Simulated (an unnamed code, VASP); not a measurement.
**Two plane-wave programs on Lu3Pt2**

INCAR

```
PREC = Accurate
ENCUT = 510
EDIFF = 1E-6
ISMEAR = 0
SIGMA = 0.1
LREAL = F
LASPH = T
NELM = 300
ALGO = All
ISIF = 2
LWAVE = F
LCHARG = F
GGA = PE
NBANDS = 56
GGA_COMPAT = F
ISEARCH = 1
KPAR = 4
```

Contents of KPOINTS:

```
regular mesh
0
Gamma
  6 6 4
```

Contents of POSCAR:

```
Lu3Pt2
1.0
    4.7849215000      0.0000000000      0.0000000000
   -2.3924607000      4.1438636000      0.0000000000
    0.0000000000      0.0000000000      5.9113620000
Lu Pt
3 2
Direct
    0.0000000000      0.0000000000      0.0000000000
    0.3333333000      0.6666667000      0.6640250000
    0.6666667000      0.3333333000      0.3359750000
    0.3333333000      0.6666667000      0.1758190000
    0.6666667000      0.3333333000      0.8241810000
```

Input for the unnamed code:

```yaml
crystal:
  lattice:
    - [4.7849215, 0.0, 0.0]
    - [-2.3924607, 4.1438636, 0.0]
    - [0.0, 0.0, 5.911362]
  atoms:
    - { symbol: Lu, position: [0.0, 0.0, 0.0] }
    - { symbol: Lu, position: [0.3333333, 0.6666667, 0.664025] }
    - { symbol: Lu, position: [0.6666667, 0.3333333, 0.335975] }
    - { symbol: Pt, position: [0.3333333, 0.6666667, 0.175819] }
    - { symbol: Pt, position: [0.6666667, 0.3333333, 0.824181] }
basis:
  ecutwfc: 420
kpoints:
  mp_grid: { grid: [6, 6, 4] }
hamiltonian:
  xc: pbe
scf:
  occupations: { method: gaussian, width: 0.1 }
  lower_state_search: "off"
output:
  forces: true
  stress: true
  eigenvalues: true
```

Change from the starting cell: relaxed end of: species swapped into the Ga3Pt2 type (P-3m1, No. 164).

Alike in both runs: task single point; functional PBE; k mesh 6 × 6 × 4; occupations gaussian, width 0.1 eV; no spin polarisation.

```csv
,VASP,unnamed code
version,VASP 6.6.1,unnamed code
potentials or method,"VASP PAW PBE potentials, release 64 (Lu, Pt)","scalar-relativistic, plane waves, PAW"
plane-wave cutoff (eV),510,420
valence electrons in the cell,95,111
```

The unnamed code gave:

```
gap on the k mesh at the Fermi level (eV)                     : none
pressure (GPa)                                                : 0.2
traceless stress, the component that is largest in VASP (GPa) : 0.45
rms of the force components (eV/Å)                            : 0.012
```

Question: Estimate VASP's values.

Answer: gap on the k mesh at the Fermi level (eV): none; pressure (GPa): 0.3; traceless stress, the component that is largest in VASP (GPa): 0.44; rms of the force components (eV/Å): 0.013.

Atom by atom the forces differ by 0.002 eV/Å (rms over components). A gap of «none» marks a metal or a gap that the smearing closes. The functional is the same, so the differences come from potentials, cutoffs and numerics. VASP's potentials hold 95 valence electrons a cell and the unnamed code's 111, so a difference there can come from the potentials and not from the codes.

Spin-orbit coupling is off throughout.

Time and hardware:

|  | unnamed code | VASP |
| --- | --- | --- |
| wall time | 8.8 s | not given |
| run on | 1 thread | 4 cores (one MPI rank each) |
| processor | Intel Xeon Platinum 8488C (Sapphire Rapids) | AMD EPYC 7R43 (Zen 3) |
| launch command | `dft run input.yaml --threads 1 --pin off --max-ram 3072MiB --backend cpu --events-out ev --progress --plain --runs-dir out` | `mpirun -np 4 vasp_std > vasp.out` |

Each run was timed once on a shared host, so it is rough. A time includes anything else that the run computed. The unnamed code was a development build. These times show the scale of the cost.
